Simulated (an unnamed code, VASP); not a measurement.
## Zn: VASP beside the unnamed code

```
CELL_PARAMETERS angstrom
-0.25609 1.87917 1.87917
1.87917 -0.25609 1.87917
1.87917 1.87917 -0.25609
ATOMIC_POSITIONS crystal
Zn 0.00000 0.00000 0.00000
```

Alike in both runs: task single point; functional PBE; k mesh 22 × 22 × 22; occupations gaussian, width 0.15 eV; no spin polarisation.

|  | VASP | unnamed code |
| --- | --- | --- |
| version | VASP 6.6.1 | unnamed code |
| potentials or method | VASP PAW PBE potentials, release 64 (Zn) | scalar-relativistic, plane waves, PAW |
| plane-wave cutoff (eV) | 520 | 520 |
| valence electrons in the cell | 12 | 12 |

```tsv
	VASP	unnamed code	unnamed code less VASP
gap on the k mesh at the Fermi level (eV)	none	none	-
pressure (GPa)	-0.4	-0.6	-0.20
traceless stress, the component that is largest in VASP (GPa)	2.42	2.37	-0.051
```

A gap of «none» marks a metal or a gap that the smearing closes. With one functional, cell and mesh, what is left measures potentials, basis and numerics.

Run times:

- unnamed code: 10 s of wall time on 1 thread of an Arm Neoverse V2, started by `dft run input.yaml --threads 1 --pin off --max-ram 2048MiB --backend cpu --events-out ev --progress --plain --runs-dir out`.

Each time is that of a single run on a host shared with other jobs, which can slow it. A run may also have computed things that aren't shown. The unnamed code was a development build.
